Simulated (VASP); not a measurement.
**Hf8AlO16 (a cell with a defect): single point with PBE**

System: Hf8AlO16 (a cell with a defect).

```
Hf O Al
1.0
    -0.89291    5.21249    5.27760
     4.26871    0.00000    5.27256
     5.16162    5.21249   -0.00503
Hf O Al
8 16 1
Direct
  0.45702 0.25715 0.00632
  0.91778 0.78718 0.53470
  0.00325 0.80396 0.90797
  0.51322 0.30095 0.42795
  0.04202 0.23280 0.49539
  0.55693 0.72641 0.99695
  0.49027 0.73362 0.54818
  0.99413 0.23083 0.04420
  0.15582 0.83806 0.58351
  0.67463 0.31687 0.08559
  0.11072 0.44189 0.14514
  0.59545 0.92994 0.63937
  0.35675 0.67377 0.88388
  0.86910 0.16208 0.37776
  0.38728 0.10139 0.36469
  0.90414 0.58646 0.85889
  0.29980 0.02950 0.05223
  0.79643 0.53554 0.55612
  0.04516 0.11989 0.80117
  0.58021 0.60997 0.30135
  0.17451 0.47286 0.48771
  0.68971 0.95655 0.98617
  0.45936 0.38007 0.69535
  0.98415 0.85971 0.19537
  0.21787 0.60663 0.20355
```

```
Program                : VASP 6.6.1
Task                   : single point
Functional             : PBE
Potentials or basis    : VASP PAW PBE potentials, release 64 (Hf_pv, O, Al)
Cutoff                 : 520 eV
k mesh                 : 1 × 1 × 1
Occupations            : fermi-dirac, width 0.01 eV
Spin                   : collinear spin
Starting moments       : [0.02, 0.05, 0.07, 0.0, 0.06, 0.01, 0.01, 0.02, 0.04, 0.0, 0.0, 0.0, 0.0, 0.01, 0.0, 0.0, 0.0, 0.0, 0.0, 0.01, 0.01, 0.03, 0.0, 0.01, 0.0] μB
Fixed moment           : 1 μB
Dipole correction      : no
Further INCAR settings : ALGO = Normal; EDIFF = 1e-06; NBANDS = 112
```

```
Pressure                                              : 4.6 GPa
Largest force                                         : 0.505 eV/Å
Net moment                                            : 1.00 μB per cell
Site moments                                          : Hf +0.04, +0.12, +0.17, -0.00, +0.14, +0.02, +0.03, +0.05; O +0.03, -0.00, +0.00, +0.01, +0.02 (each value once); Al +0.00 μB
Valence electrons inside the program's atomic spheres : Hf 8.39, 8.46, 8.54, 8.31, 8.38, 8.40 (each value once); O 5.10, 5.08, 5.09, 5.11, 5.07, 5.12, 5.13, 5.14 (each value once); Al 0.89
```

Forces on the atoms (eV/Å):
```
Hf  -0.006 -0.125 -0.039
Hf   0.454 -0.143 -0.049
Hf  -0.103 -0.192 -0.132
Hf  -0.048  0.004  0.029
Hf   0.090  0.071 -0.193
Hf   0.043  0.026 -0.081
Hf   0.073  0.021 -0.038
Hf  -0.070 -0.112 -0.198
O   -0.081  0.162 -0.049
O    0.017  0.192 -0.234
O   -0.279  0.217  0.192
O   -0.439  0.173  0.179
O    0.016 -0.121 -0.081
O   -0.048 -0.034 -0.077
O    0.208 -0.022  0.134
O    0.273 -0.104  0.143
O    0.061  0.074  0.042
O    0.039  0.126 -0.004
O   -0.182 -0.192  0.274
O   -0.059 -0.304  0.122
O   -0.087  0.071  0.086
O   -0.113  0.095  0.172
O    0.121  0.054 -0.210
O   -0.088  0.098 -0.102
Al   0.207 -0.036  0.112
```

Stress tensor (GPa, compression positive):
```
 4.54 -1.55 -2.11
-1.55  7.51  1.09
-2.11  1.09  1.71
```

It took 2.5 min on 1 thread of Intel Xeon 8481C, with other jobs on the host, peak memory 0.51 GiB.

Caveat: the k points lie up to 1.11 Å⁻¹ apart, too coarse for converged energies, forces and pressures; the total moment is fixed, so each spin has its own Fermi level and the state may be an excited one.
